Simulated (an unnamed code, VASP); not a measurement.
## Ti2SnS in VASP and in the unnamed code

```xyz
8
Lattice="3.5060 0.0000 0.0000 -1.7530 3.0363 0.0000 0.0000 0.0000 13.4665" Properties=species:S:1:pos:R:3 pbc="T T T"
Ti    1.7530    1.0121   12.2104
Ti    0.0000    2.0242    1.2561
Ti    0.0000    2.0242    5.4772
Ti    1.7530    1.0121    7.9893
Sn    1.7530    1.0121    3.3666
Sn    0.0000    2.0242   10.0999
S     0.0000    0.0000    0.0000
S     0.0000    0.0000    6.7332
```

Alike in both runs: functional PBE; k mesh 12 × 12 × 4; occupations fermi-dirac, width 0.15 eV; no spin polarisation.

The unnamed code relaxed the structure, and its values are those at the end. VASP's run is a single point on that final structure, the one shown.

|  | VASP | unnamed code |
| --- | --- | --- |
| version | VASP 6.6.1 | unnamed code |
| potentials or method | VASP PAW PBE potentials, release 64 (Ti_sv, Sn_d, S) | scalar-relativistic, plane waves, PAW |
| plane-wave cutoff (eV) | 500 | 420 |
| valence electrons in the cell | 88 | 88 |

```tsv
	VASP	unnamed code	unnamed code less VASP
gap on the k mesh at the Fermi level (eV)	none	none	-
pressure (GPa)	0.1	0.0	-0.07
rms of the force components (eV/Å)	0.008	0.000	-0.0077
```

A gap of «none» marks a metal or a gap that the smearing closes.

Cost of the runs:

|  | VASP | unnamed code |
| --- | --- | --- |
| wall time | not given | 42 s |
| run on | 1 core | 4 threads |
| processor | virtual AMD Turin | Intel Xeon Platinum 8375C (Ice Lake) |
| launch command | `mpirun -np 1 vasp_std > vasp.out` | `dft run input.yaml --threads 4 --pin off --max-ram 8192MiB --backend cpu --events-out ev --progress --plain --runs-dir out` |

Each time is that of a single run on a shared host, so it is rough. The unnamed code's time covers its whole relaxation, of 6 steps. The unnamed code was a development build. These times show the scale of the cost.
